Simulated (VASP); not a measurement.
## TiH2: relaxation of cell and atoms with PBE

The system is TiH2.

```
Ti H
1.0
     0.00000    2.91714    2.91714
     2.91714    0.00000    2.91714
     2.91714    2.91714    0.00000
Ti H
2 4
Direct
  0.50000 0.50000 0.50000
  0.75000 0.75000 0.75000
  0.62500 0.62500 0.62500
  0.12500 0.62500 0.62500
  0.62500 0.62500 0.12500
  0.62500 0.12500 0.62500
```

```yaml
Program: VASP 6.6.1
Task: relaxation of cell and atoms
Functional: PBE
Potentials_or_basis: VASP PAW PBE potentials, release 64 (Ti_sv, H)
Cutoff: 600 eV
k_mesh: 6 × 6 × 6
Occupations: gaussian, width 0.1 eV
Spin: no spin polarisation
Dipole_correction: no
Further_INCAR_settings: ALGO = Normal; EDIFF = 1e-06; IBRION = 2; EDIFFG = -0.04; NSW = 90; ISIF = 3
```

* Relaxed volume: 20.47 Å³/atom
* Relaxed cell: a = 5.580 Å, b = 5.580 Å, c = 5.580 Å, α = 60.00°, β = 60.00°, γ = 60.00°
* Space group after relaxing (to 0.05 Å): Fd-3m (No. 227)
* Energy gained by relaxing: 2478.9 meV/atom
* Ionic steps: 5
* Pressure after relaxing: 0.0 GPa
* Band gap on the k mesh: zero (band 14 reaches 0.29 eV, above the bottom of band 15 at 0.22 eV)

Step by step:
```
step  energy change (eV)  largest force (eV/Å)  pressure (GPa)  volume (Å³)
   1              0.0000                0.0000          128.80        49.65
   2            -14.8160                0.0000            2.33       114.43
   3            -14.8561                0.0000            1.19       118.09
   4            -14.8673                0.0000           -0.66       125.66
   5            -14.8732                0.0000           -0.01       122.82
```

Final structure:
```cif
data_structure
_symmetry_space_group_name_H-M 'P 1'
_symmetry_Int_Tables_number 1
_cell_length_a 5.5796
_cell_length_b 5.5796
_cell_length_c 5.5796
_cell_angle_alpha 60.000
_cell_angle_beta 60.000
_cell_angle_gamma 60.000
_cell_volume 122.82
loop_
_atom_site_label
_atom_site_type_symbol
_atom_site_fract_x
_atom_site_fract_y
_atom_site_fract_z
_atom_site_occupancy
Ti1 Ti 0.50000 0.50000 0.50000 1
Ti2 Ti 0.75000 0.75000 0.75000 1
H1 H 0.62500 0.62500 0.62500 1
H2 H 0.12500 0.62500 0.62500 1
H3 H 0.62500 0.62500 0.12500 1
H4 H 0.62500 0.12500 0.62500 1
```

Levels at points of the mesh, in eV from the Fermi level:
```
           k point  band 12  band 13  band 14  band 15  band 16  band 17
(0.00, 0.00, 0.00)    -4.42    -0.13    -0.13     0.49     0.49     0.49
(0.50, 0.00, 0.00)    -4.41    -0.08    -0.08    -0.06     0.71     0.71
(0.50, 0.50, 0.00)    -4.41    -0.30    -0.30     0.55     0.55     1.03
```

Wall time 98 s on 1 thread of Intel(R) Xeon(R) Platinum 8259CL CPU @ 2.50GHz (Skylake/Cascade Lake) (shared host), peak memory 0.21 GiB.

Caveat: the volume moved by over 15 % at a fixed basis, so the end points are rough.
